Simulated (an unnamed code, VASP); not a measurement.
## InAs in VASP and in the unnamed code

Contents of POSCAR:

```
InAs
1.0
    0.0000000000      3.0290000000      3.0290000000
    3.0290000000      0.0000000000      3.0290000000
    3.0290000000      3.0290000000      0.0000000000
In As
1 1
Direct
    0.0000000000      0.0000000000      0.0000000000
    0.2500000000      0.2500000000      0.2500000000
```

File INCAR.step1:

```
SYSTEM = InAs
  ALGO = Normal
  EDIFF = 1E-5
  ENCUT = 550
  GGA = PE
  GGA_COMPAT = .False.
  ISMEAR = 0
  LASPH = .True.
  LCHARG = .False.
  LREAL = .False.
  LWAVE = .True.
  NBANDS = 16
  NELM = 120
  PREC = Accurate
  SIGMA = 0.1
```

File INCAR.step2:

```
SYSTEM = InAs
  ALGO = Normal
  EDIFF = 1E-6
  ENCUT = 550
  GGA_COMPAT = .False.
  ISIF = 2
  ISMEAR = 0
  ISTART = 1
  LASPH = .True.
  LCHARG = .False.
  LMIXTAU = .True.
  LREAL = .False.
  LWAVE = .False.
  METAGGA = R2SCAN
  NBANDS = 16
  NELM = 120
  PREC = Accurate
  SIGMA = 0.1
```

The input KPOINTS:

```
k-points
0
Gamma
  6 6 6
  0 0 0
```

Input for the unnamed code:

```yaml
crystal:
  lattice:
    - [0.0, 3.029, 3.029]
    - [3.029, 0.0, 3.029]
    - [3.029, 3.029, 0.0]
  atoms:
    - { symbol: In, position: [0.0, 0.0, 0.0] }
    - { symbol: As, position: [0.25, 0.25, 0.25] }
basis:
  ecutwfc: 500
kpoints:
  mp_grid: { grid: [6, 6, 6] }
hamiltonian:
  xc: r2scan
  pseudopotentials: { kind: paw, paw: { folder: soft_1 } }
scf:
  occupations: { method: gaussian, width: 0.1 }
output:
  forces: true
  stress: true
  eigenvalues: true
```

Alike in both runs: task single point; functional r2SCAN; k mesh 6 × 6 × 6; occupations gaussian, width 0.1 eV; no spin polarisation.

|  | VASP | unnamed code |
| --- | --- | --- |
| version | VASP 6.6.1 | unnamed code |
| potentials or method | VASP PAW PBE potentials, release 64 (In_d, As) | scalar-relativistic, plane waves, PAW |
| plane-wave cutoff (eV) | 550 | 500 |
| valence electrons in the cell | 18 | 28 |

|  | VASP | unnamed code | unnamed code less VASP |
| --- | --- | --- | --- |
| gap on the k mesh at the Fermi level (eV) | 0.22 | 0.22 | -0.002 |
| least direct gap on the mesh (eV) | 0.22 | 0.22 | -0.002 |
| pressure (GPa) | 1.5 | 1.5 | -0.03 |

VASP's potentials were made for PBE, not for r2SCAN. VASP's potentials hold 18 valence electrons a cell and the unnamed code's 28, so a difference there can come from the potentials and not from the codes.

Cost of the runs:

- unnamed code: 3.2 s of wall time on 2 threads of an Intel Xeon at 2.3 GHz, started by `dft run input.yaml --threads 2 --pin off --max-ram 6144MiB --backend cpu --events-out ev --progress --plain --runs-dir out`.

Each run was timed once on a host shared with other jobs, which can slow it. A run may also have computed things that aren't shown. The unnamed code was a development build. These times show the scale of the cost.
